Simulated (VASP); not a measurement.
## CoPdO2: vibrations by perturbation theory with PBE

The system is CoPdO2.

```
Co Pd O
1.0
     1.41530    0.81712    5.91533
    -1.41530    0.81712    5.91533
     0.00000   -1.63425    5.91533
Co Pd O
1 1 2
Direct
  0.50000 0.50000 0.50000
  0.00000 0.00000 0.00000
  0.88746 0.88746 0.88746
  0.11254 0.11254 0.11254
```

```
Program                : VASP 6.6.1
Task                   : vibrations by perturbation theory
Functional             : PBE
Potentials or basis    : VASP PAW PBE potentials, release 64 (Co, Pd, O)
Cutoff                 : 520 eV
k mesh                 : 8 × 8 × 8
Occupations            : methfessel-paxton, width 0.2 eV
Spin                   : no spin polarisation
Dipole correction      : no
Further INCAR settings : ALGO = Normal; EDIFF = 1e-08; IBRION = 8; NSW = 1
```

| Property | Result |
| --- | --- |
| Highest phonon frequency at Γ, LO-TO splitting left out | 683 cm⁻¹ |

Phonon frequencies in cm⁻¹ (negative: imaginary):
| q point | frequencies |
| --- | --- |
| (0.000, 0.000, 0.000) | 0 0 0 157 157 304 493 493 642 642 678 683 |

Run time: 35 min on 1 thread of Intel(R) Xeon(R) Platinum 8488C (Sapphire Rapids), with other jobs on the host, peak memory 0.82 GiB.

Caveat: the cell stands under pressure or tension, which shifts response properties; the run has no spin polarisation. Spin polarisation is off, so any magnetic state and its effect on volume and gap are missing.
